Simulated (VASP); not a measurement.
## Ga2I: single point with PBE

The system is Ga2I.

```
CELL_PARAMETERS angstrom
4.16133 0.00000 0.00000
0.00000 4.16133 0.00000
0.00000 0.00000 8.52297
ATOMIC_POSITIONS crystal
Ga 0.00000 0.50000 0.33000
Ga 0.50000 0.00000 0.67000
Ga 0.00000 0.00000 0.00000
Ga 0.50000 0.50000 0.00000
I 0.00000 0.50000 0.73500
I 0.50000 0.00000 0.26500
```

```json
{
  "Program": "VASP 6.6.1",
  "Task": "single point",
  "Functional": "PBE",
  "Potentials or basis": "VASP PAW PBE potentials, release 64 (Ga_d, I)",
  "Cutoff": "500 eV",
  "k mesh": "4 × 4 × 2",
  "Occupations": "fermi-dirac, width 0.1 eV",
  "Spin": "no spin polarisation"
}
```

```json
{
 "Pressure": "9.3 GPa",
 "Largest force": "1.473 eV/Å",
 "Band gap on the k mesh": "zero (bands 33 and 34 overlap by 2.07 eV)"
}
```

Forces in eV/Å, atoms in the order of the input:
```
Ga   0.000  0.000  0.114
Ga   0.000  0.000 -0.114
Ga   0.000  0.000  0.000
Ga   0.000  0.000  0.000
I    0.000  0.000 -1.473
I    0.000  0.000  1.473
```

Stress tensor (GPa, compression positive):
```
 8.78  0.00  0.00
 0.00  8.78  0.00
 0.00  0.00 10.27
```

Levels at points of the mesh, in eV from the Fermi level:
```tsv
k point	band 29	band 30	band 31	band 32	band 33	band 34	band 35	band 36	band 37	band 38
(0.00, 0.00, 0.00)	-4.02	-4.02	-2.03	-1.60	0.33	0.33	0.76	1.46	1.58	3.70
(0.50, 0.00, 0.00)	-2.74	-2.74	-1.40	-1.40	0.04	0.04	1.20	1.20	1.86	1.86
(0.50, 0.50, 0.00)	-5.08	-5.08	-3.66	-3.66	-0.19	-0.19	1.91	1.91	2.21	2.21
(0.00, 0.00, 0.50)	-4.23	-4.12	-2.02	-1.78	0.54	0.54	0.69	1.40	3.00	3.42
(0.50, 0.00, 0.50)	-3.52	-3.52	-0.57	-0.57	0.35	0.35	1.03	1.03	1.74	1.74
(0.50, 0.50, 0.50)	-4.22	-4.22	-3.27	-3.27	-1.53	-1.53	0.83	0.83	3.70	3.70
```

It took 97 s on 1 thread of Intel Xeon 8481C, on a shared host, peak memory 0.25 GiB.

Caveat: the k points lie up to 0.38 Å⁻¹ apart, too coarse for converged energies and pressures of a metal; spin-orbit coupling is left out, which moves the levels of the heavy elements; forces of over 1 eV/Å act on the atoms, so gaps and moduli don't describe the material at rest.
